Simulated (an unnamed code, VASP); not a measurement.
## One calculation of TaN, two programs

The input POSCAR:

```
TaN
1.0
    2.9673788470      0.0000000000      0.0000000000
   -1.4836894235      2.5189378312      0.0000000000
    0.0000000000      0.0000000000      2.8830000000
Ta N
1 1
Direct
    0.3333333333      0.6666666667      0.5000000000
    0.0000000000      0.0000000000      0.0000000000
```

INCAR.step1

```
SYSTEM = TaN
ALGO = Normal
EDIFF = 1E-4
ENCUT = 520
GGA = PE
ISMEAR = 0
LASPH = .True.
LCHARG = .False.
LREAL = .False.
LWAVE = .True.
NBANDS = 15
NELM = 100
PREC = Accurate
SIGMA = 0.15
```

The input INCAR.step2:

```
SYSTEM = TaN
ALGO = Normal
EDIFF = 1E-7
ENCUT = 520
ISIF = 2
ISMEAR = 0
ISTART = 1
LASPH = .True.
LCHARG = .False.
LMIXTAU = .True.
LREAL = .False.
LWAVE = .False.
METAGGA = R2SCAN
NBANDS = 15
NELM = 100
PREC = Accurate
SIGMA = 0.15
```

KPOINTS

```
k-points
0
Gamma
  18 18 16
  0 0 0
```

Input for the unnamed code:

```yaml
crystal:
  lattice:
    - [2.967378847, 0.0, 0.0]
    - [-1.4836894235, 2.5189378312, 0.0]
    - [0.0, 0.0, 2.883]
  atoms:
    - { symbol: Ta, position: [0.3333333333, 0.6666666667, 0.5] }
    - { symbol: "N", position: [0.0, 0.0, 0.0] }
basis:
  ecutwfc: 500
kpoints:
  mp_grid: { grid: [18, 18, 16] }
hamiltonian:
  xc: r2scan
scf:
  occupations: { method: gaussian, width: 0.15 }
output:
  forces: true
  stress: true
  eigenvalues: true
```

Change from the starting cell: strain +0.0100 x Voigt [1, -1, 0, 0, 0, 0], atoms carried along.

Alike in both runs: task single point; functional r2SCAN; k mesh 18 × 18 × 16; occupations gaussian, width 0.15 eV; no spin polarisation.

|  | VASP | unnamed code |
| --- | --- | --- |
| version | VASP 6.6.1 | unnamed code |
| potentials or method | VASP PAW PBE potentials, release 64 (Ta_pv, N) | scalar-relativistic, plane waves, PAW |
| plane-wave cutoff (eV) | 520 | 500 |
| valence electrons in the cell | 16 | 18 |

```tsv
	VASP	unnamed code	unnamed code less VASP
gap on the k mesh at the Fermi level (eV)	none	none	-
pressure (GPa)	1.5	-0.1	-1.62
traceless stress, the component that is largest in VASP (GPa)	-4.96	-4.88	+0.075
rms of the force components (eV/Å)	0.018	0.017	-0.0015
```

VASP's potentials were made for PBE, not for r2SCAN. Atom by atom the forces differ by 0.001 eV/Å (rms over components). A gap of «none» marks a metal or a gap that the smearing closes. VASP's potentials hold 16 valence electrons a cell and the unnamed code's 18, so a difference there can come from the potentials and not from the codes.

Spin-orbit coupling is off throughout.

How long it took:

- unnamed code: 16 s of wall time on 1 thread of an AMD EPYC 9R45 (Zen 5), started by `dft run input.yaml --threads 1 --pin off --max-ram 2560MiB --backend cpu --events-out ev --progress --plain --runs-dir out`.

Each time is that of a single run on a shared host, so it is rough. A run may also have computed things that aren't shown. The unnamed code was a development build.
